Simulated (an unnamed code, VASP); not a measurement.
## NaB3 in VASP and in the unnamed code

INCAR

```
SYSTEM = NaB3
PREC     = Accurate       ! precision mode
ENCUT    = 600            ! plane-wave cutoff, eV
EDIFF    = 1E-6           ! SCF threshold, eV
ISMEAR   = 0              ! smearing method
SIGMA    = 0.1            ! smearing width, eV
LREAL    = .FALSE.        ! projectors in reciprocal space
LASPH    = .TRUE.         ! aspherical terms in the spheres
NELM     = 80             ! most SCF steps
ALGO     = Normal         ! electronic algorithm
ISIF     = 3              ! what is computed and relaxed
LWAVE    = .FALSE.        ! write WAVECAR
LCHARG   = .FALSE.        ! write CHGCAR
GGA      = PE             ! functional
IBRION   = 2              ! ionic algorithm
NSW      = 90             ! ionic steps
EDIFFG   = -0.04          ! ionic threshold
```

File KPOINTS:

```
regular mesh
0
G
  4 4 4
  0 0 0
```

Contents of POSCAR:

```
NaB3
1.0
    3.8755986903      0.0000000000      0.0000000000
    0.0000000000      4.8208446856      0.0000000000
    0.0000000000      0.0000000000      4.0783444948
Na B
2 6
Direct
    0.0000000000      0.0000000000      0.6700000000
    0.5000000000      0.5000000000      0.3300000000
    0.0000000000      0.2500000000      0.1670000000
    0.0000000000      0.7500000000      0.1670000000
    0.5000000000      0.7500000000      0.8330000000
    0.5000000000      0.2500000000      0.8330000000
    0.5000000000      0.0000000000      0.3300000000
    0.0000000000      0.5000000000      0.6700000000
```

Input for the unnamed code:

```yaml
crystal:
  lattice:
    - [3.8755986903, 0.0, 0.0]
    - [0.0, 4.8208446856, 0.0]
    - [0.0, 0.0, 4.0783444948]
  atoms:
    - { symbol: Na, position: [0.0, 0.0, 0.67] }
    - { symbol: Na, position: [0.5, 0.5, 0.33] }
    - { symbol: B, position: [0.0, 0.25, 0.167] }
    - { symbol: B, position: [0.0, 0.75, 0.167] }
    - { symbol: B, position: [0.5, 0.75, 0.833] }
    - { symbol: B, position: [0.5, 0.25, 0.833] }
    - { symbol: B, position: [0.5, 0.0, 0.33] }
    - { symbol: B, position: [0.0, 0.5, 0.67] }
basis:
  ecutwfc: 420
kpoints:
  mp_grid: { grid: [4, 4, 4] }
hamiltonian:
  xc: pbe
scf:
  occupations: { method: gaussian, width: 0.1 }
  lower_state_search: "off"
output:
  forces: true
  stress: true
  eigenvalues: true
relax:
  adjacent_minimum: "off"
  f_tol: 0.04
  max_steps: 70
  cell: { stress_tol: 0.4 }
```

Alike in both runs: task relaxation of cell and atoms; functional PBE; k mesh 4 × 4 × 4; occupations gaussian, width 0.1 eV; no spin polarisation.

```csv
,VASP,unnamed code
version,VASP 6.6.1,unnamed code
potentials or method,"VASP PAW PBE potentials, release 64 (Na_pv, B), cutoff 600 eV","scalar-relativistic, plane waves, PAW"
valence electrons in the cell,32,36
```

The unnamed code gave:

| Item | Value |
| --- | --- |
| gap on the k mesh at the Fermi level, each at its own relaxed structure (eV) | none |
| relaxed volume (Å³/atom) | 10.53 |
| relaxed length of the cell vector where the two differ most in proportion (Å) | 4.881 |

Q: Estimate VASP's values.

A: gap on the k mesh at the Fermi level, each at its own relaxed structure (eV): none; relaxed volume (Å³/atom): 10.96; relaxed length of the cell vector where the two differ most in proportion (Å): 5.853.

A gap of «none» marks a metal or a gap that the smearing closes. VASP's potentials hold 32 valence electrons a cell and the unnamed code's 36, so a difference there can come from the potentials and not from the codes.

The k mesh is coarse, so the values compare programs but aren't converged. Noted on VASP's run: the volume moved by over 15 %.

Run times:

|  | VASP | unnamed code |
| --- | --- | --- |
| wall time | not given | 167 s |
| run on | 1 core | 1 thread |
| processor | Intel Xeon Platinum 8488C (Sapphire Rapids) | Intel Xeon Platinum 8259CL (Skylake/Cascade Lake) |
| launch command | `mpirun -np 1 vasp_std > vasp.out` | `dft run input.yaml --threads 1 --pin off --max-ram 2560MiB --backend cpu --events-out ev --progress --plain --runs-dir out` |

Each time is that of a single run on a shared host, so it is rough. The unnamed code's time covers its whole relaxation, of 28 steps. The unnamed code was a development build.
